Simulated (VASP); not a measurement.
A run of VASP 6.6.1 is set up as follows.

The input INCAR:

```
ALGO = Normal ; EDIFF = 1E-6
ENCUT = 500 ; GGA_COMPAT = False
ISIF = 2 ; ISMEAR = 0
LASPH = True ; LCHARG = True
LELF = True ; LREAL = False
LVHAR = True ; LWAVE = False
NBANDS = 10 ; NELM = 120
PREC = Accurate ; SIGMA = 0.1
```

KPOINTS

```
k-points
0
Gamma
  6 6 6
```

The input POSCAR:

```
Na
1.0
   -2.1040268000      2.1040268000      2.1040268000
    2.1040268000     -2.1040268000      2.1040268000
    2.1040268000      2.1040268000     -2.1040268000
Na
1
Direct
    0.0000000000      0.0000000000      0.0000000000
```

Potentials or basis: VASP PAW LDA potentials, release 64 (Na_pv).

Run with:

```sh
$ cat potpaw_LDA.64/Na_pv/POTCAR > POTCAR
$ mpirun -np 1 vasp_std > vasp.out
```

Question: Estimate the pressure.

Answer: -0.8 GPa.

Question: Estimate the band gap on the k mesh.

Answer: Zero (an odd number of electrons rules out a gap without spin polarisation).

Timing: the LDA single point behind this took 3.9 s on one MPI rank of Intel Xeon 8481C. The host was shared with other jobs.
